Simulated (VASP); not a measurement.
# Al3BSb2 (Fmm2) in VASP: single point with PBE

Aim: the single point of Al3BSb2 with PBE.

All numbers are computed with VASP 6.6.1; they aren't measurements. Logs are shortened: lines on timing, memory, paths and dates and some standing lists are left out, and cuts for length are marked.

**1. The cell of the first run**

Symmetry: Fmm2, No. 42, orthorhombic system. Conventional cell: a = 7.646 Å, b = 8.018 Å, c = 8.323 Å, α = 90.00°, β = 90.00°, γ = 90.00°. Within 3.0 Å of Al (site symmetry m) lie 1 B at 2.15 Å and 2 Al at 2.62 to 2.84 Å and 4 Sb at 2.79 to 2.98 Å. Within 2.9 Å of Al (site symmetry mm2) lie 1 B at 2.17 Å and 2 Al at 2.62 Å. Within 2.9 Å of B (site symmetry mm2) lie 3 Al at 2.15 to 2.17 Å and 4 Sb at 2.83 Å. Sb (site symmetry 2) has 8 Al at 2.79 to 3.79 Å and 2 B at 2.83 Å and 6 Sb at 3.82 to 4.16 Å within 4.2 Å.

The cell was generated, and may not be a known phase.

**2. Single point, PBE**

Contents of INCAR:

```
SYSTEM = Al3BSb2
PREC = Accurate
ENCUT = 500
EDIFF = 1E-6
ISMEAR = 0
SIGMA = 0.2
LREAL = .FALSE.
LASPH = .TRUE.
NELM = 120
ALGO = Normal
ISIF = 2
LWAVE = .FALSE.
LCHARG = .FALSE.
GGA = PE
NBANDS = 20
GGA_COMPAT = .FALSE.
```

Contents of KPOINTS:

```
regular mesh
0
G
  4 4 4
  0 0 0
```

Contents of POSCAR:

```
Al3BSb2
1.0
    0.0000000000      4.0090061674      4.1614617842
    3.8231852545      0.0000000000      4.1614617842
    3.8231852545      4.0090061674      0.0000000000
Al B Sb
3 1 2
Direct
    0.6517529561      0.0056866105      0.9943133895
    0.0056866105      0.6517529561      0.3482470439
    0.2839139508      0.2839139508      0.7160860492
    0.0226757622      0.0226757622      0.9773242378
    0.0944339152      0.0944339152      0.4055660848
    0.5944339152      0.5944339152      0.9055660848
```

Potentials or basis: VASP PAW PBE potentials, release 64 (Al, B, Sb).

Started as:

```bash
$ cat potpaw_PBE.64/Al/POTCAR potpaw_PBE.64/B/POTCAR potpaw_PBE.64/Sb/POTCAR > POTCAR
$ mpirun -np 1 vasp_std > vasp.out
```

OUTCAR:

```text
SYSTEM = Al3BSb2
   PREC = Accurate
   ENCUT = 500
   EDIFF = 1E-6
   ISMEAR = 0
   LREAL = .FALSE.
   LASPH = .TRUE.
   NELM = 120
   ISIF = 2
   GGA = PE

 ion  position               nearest neighbor table
   1  0.652  0.006  0.994-   4 2.15   3 2.62   6 2.79   5 2.79   2 2.84   5 2.98   6 2.98
   2  0.006  0.652  0.348-   4 2.15   3 2.62   6 2.79   5 2.79   1 2.84   5 2.98   6 2.98
   3  0.284  0.284  0.716-   4 2.17   2 2.62   1 2.62   5 3.19   5 3.19   6 3.19   6 3.19
   4  0.023  0.023  0.977-   1 2.15   2 2.15   3 2.17   6 2.83   6 2.83   5 2.83   5 2.83
   5  0.094  0.094  0.406-   1 2.79   2 2.79   4 2.83   4 2.83   2 2.98   1 2.98   3 3.19   3 3.19

   6  0.594  0.594  0.906-   1 2.79   2 2.79   4 2.83   4 2.83   2 2.98   1 2.98   3 3.19   3 3.19

  LATTYP: Found a face centered orthorhombic cell.
 ALAT       =     7.6463705090
 B/A-ratio  =     1.0486036905
 C/A-ratio  =     1.0884802873

  Lattice vectors:

 A1 = (   0.0000000000,   4.0090061674,   4.1614617842)
 A2 = (   3.8231852545,   0.0000000000,   4.1614617842)
 A3 = (   3.8231852545,   4.0090061674,   0.0000000000)

Analysis of symmetry for initial positions (statically):
=====================================================================
 Subroutine PRICEL returns:
 Original cell was already a primitive cell.

 Routine SETGRP: Setting up the symmetry group for a
 face centered orthorhombic supercell.

 Subroutine GETGRP returns: Found  4 space group operations
 (whereof  4 operations were pure point group operations)
 out of a pool of  8 trial point group operations.

The static configuration has the point symmetry C_2v.

Analysis of symmetry for dynamics (positions and initial velocities):
=====================================================================
 Subroutine PRICEL returns:
 Original cell was already a primitive cell.

 Routine SETGRP: Setting up the symmetry group for a
 face centered orthorhombic supercell.

 Subroutine GETGRP returns: Found  4 space group operations
 (whereof  4 operations were pure point group operations)
 out of a pool of  8 trial point group operations.

The dynamic configuration has the point symmetry C_2v.

 Subroutine INISYM returns: Found  4 space group operations
 (whereof  4 operations are pure point group operations),
 and found     1 'primitive' translations
[... 94 lines left out ...]
   ENCUT  =  500.0 eV  36.75 Ry    6.06 a.u.  10.54 10.30 10.10*2*pi/ulx,y,z
   NELM   =    120;   NELMIN=  2; NELMDL= -5     # of ELM steps
   EDIFF  = 0.1E-05   stopping-criterion for ELM
   LREAL  =      F    real-space projection
   EDIFFG = 0.1E-04   stopping-criterion for IOM
   NSW    =      0    number of steps for IOM
   IBRION =     -1    ionic relax: 0-MD 1-quasi-New 2-CG
   NFREE  =      0    steps in history (QN), initial steepest desc. (CG)
   ISIF   =      2    stress and relaxation
   ISYM   =      2    0-nonsym 1-usesym 2-fastsym
   POTIM  = 0.5000    time-step for ionic-motion
   TEBEG  =    0.0;   TEEND  =   0.0 temperature during run
   PSTRESS=    0.0 pullay stress
   NELECT =      22.0000    total number of electrons
   NUPDOWN=      -1.0000    fix difference up-down
   EMIN   =  10.00;   EMAX   =-10.00  energy-range for DOS
   EFERMI =   0.00;   METHOD = LEGACY
   ISMEAR =     0;   SIGMA  =   0.20  broadening in eV -4-tet -1-fermi 0-gaus
   EFERMI_NEDOS =   21; number of points for ismear=-14 and -15
   IALGO  =     38    algorithm
   IMIX   =      4    mixing-type and parameters
     AMIX     =   0.40;   BMIX     =  1.00
     AMIX_MAG =   1.60;   BMIX_MAG =  1.00
  volume/ion in A,a.u.               =      21.26       143.48
  Fermi-wavevector in a.u.,A,eV,Ry     =   0.911248  1.722008 11.297900  0.830372
  Thomas-Fermi vector in A             =   2.035505
   LORBIT       =      0    0 simple, 1 ext, 2 COOP (PROOUT), +10 PAW based schemes
   GGA     = PE    functional components
   LHFCALC =     F    Hartree Fock is set to
   AEXX    =    0.0000 exact exchange contribution
   IVDW    =     0    specifies the selected vdW correction
   LEPSILON=     F    determine dielectric tensor
   LRPA    =     F    only Hartree local field effects (RPA)
 non-spin polarized calculation
 Gauss-broadening in eV      SIGMA  =   0.20
  energy-cutoff  :      500.00
  volume of cell :      127.57
 maximum number of plane-waves:      3270
   NGX = 21   NGY = 21   NGZ = 21

 number of electron      22.0000000 magnetization

 Free energy of the ion-electron system (eV)
  ---------------------------------------------------
  ext. energy  EPLUGINS =         0.00000000
  ---------------------------------------------------
  free energy    TOTEN  =       -23.56422954 eV

  energy without entropy =      -23.49917252  energy(sigma->0) =      -23.53170103

 E-fermi :   6.4488     XC(G=0):  -9.6179

 val. band max:        6.4125850826   @ k =   0.5000   0.0000   0.2500
 cond. band min:       6.4609228814   @ k =   0.5000   0.5000   0.0000
 fundamental gap:      0.0483377988
 Fermi energy:         6.4488352168

 k-point     1 :       0.0000    0.0000    0.0000
  band No.  band energies     occupation
      1      -5.3767      2.00000
      2      -1.8317      2.00000
      3       0.4509      2.00000
      4       1.2689      2.00000
      5       2.0273      2.00000
      6       2.4546      2.00000
[... 403 lines left out ...]
     19      10.5176      0.00000
     20      10.8865      0.00000

------------------------ aborting loop because EDIFF is reached ----------------------------------------

  FORCE on cell =-STRESS in cart. coord.  units (eV):
  Direction    XX          YY          ZZ          XY          YZ          ZX
  --------------------------------------------------------------------------------------
  -------------------------------------------------------------------------------------
  Total        0.5509960     -0.1940076      0.6416334      0.0000000      0.0000000      0.0000000
  in kB        6.9202389     -2.4366394      8.0585993      0.0000000      0.0000000      0.0000000
  external PRESSURE =       4.1807329 kB  Pullay stress =       0.0000000 kB

 VOLUME and BASIS-vectors are now :
 -----------------------------------------------------------------------------
  energy-cutoff  :      500.00
  volume of cell :      127.57
      direct lattice vectors                 reciprocal lattice vectors
     0.000000000  4.009006167  4.161461784    -0.130781002  0.124719190  0.120150088
     3.823185254  0.000000000  4.161461784     0.130781002 -0.124719190  0.120150088
     3.823185254  4.009006167  0.000000000     0.130781002  0.124719190 -0.120150088

 POSITION                                       TOTAL-FORCE (eV/Angst)
 -----------------------------------------------------------------------------------
      3.82319      6.59909      2.73591         0.000000      0.075161      0.032529
      3.82319      1.41892      2.73591         0.000000     -0.075161      0.032529
      3.82319      4.00901      2.36299         0.000000      0.000000      0.058509
      3.82319      4.00901      0.18873         0.000000      0.000000     -0.040965
      1.91159      2.00450      0.78597         0.000000      0.000000     -0.041300
      5.73478      6.01351      4.94743         0.000000      0.000000     -0.041300
 -----------------------------------------------------------------------------------
    total drift:                                0.000001      0.000001      0.000041

  FREE ENERGIE OF THE ION-ELECTRON SYSTEM (eV)
  ---------------------------------------------------
  free  energy   TOTEN  =       -23.5642295385 eV

  energy  without entropy=      -23.4991725220  energy(sigma->0) =      -23.53170103
```

stdout:

```text
POSCAR found type information on POSCAR AlB Sb
 POSCAR found :  3 types and       6 ions
 scaLAPACK will be used
 LDA part: xc-table for (Slater+PW92), standard interpolation
 POSCAR, INCAR and KPOINTS ok, starting setup
 FFT: planning ... GRIDC
 FFT: planning ... GRID_SOFT
 FFT: planning ... GRID
 WAVECAR not read
 entering main loop
```

Run time: 46 s. Hardware: 1 thread of Intel Xeon 8481C, shared host; peak memory 0.26 GiB.

What came out:

```yaml
Free_energy: -23.5642 eV
Pressure: 0.4 GPa
Largest_force: 0.082 eV/Å
Band_gap_on_the_k_mesh: zero (bands 11 and 12 overlap by 2.09 eV)
```

Forces in eV/Å, atoms in the order of the input:
```
Al   0.000  0.075  0.033
Al   0.000 -0.075  0.033
Al   0.000  0.000  0.059
B    0.000  0.000 -0.041
Sb   0.000  0.000 -0.041
Sb   0.000  0.000 -0.041
```

Levels at points of the mesh, in eV from the Fermi level:
```
           k point  band 8  band 9  band 10  band 11  band 12  band 13  band 14  band 15
(0.00, 0.00, 0.00)   -3.65   -3.16    -2.09    -1.79    -1.38    -0.19     1.25     2.22
(0.50, 0.00, 0.00)   -3.02   -1.90    -0.89     0.11     0.28     0.50     1.57     2.81
(0.50, 0.50, 0.00)   -1.42   -0.34    -0.30     0.01     0.43     1.55     2.09     2.16
(0.50, 0.00, 0.50)   -1.37   -1.28    -0.55     0.71     0.74     0.80     1.04     1.72
(0.00, 0.50, 0.50)   -0.87   -0.64     0.09     0.59     0.64     0.75     0.75     1.73
```

Caveat: spin-orbit coupling is left out, which moves the levels of the heavy elements.

The gap in the log of VASP goes by the Fermi energy; the results here count the filled bands.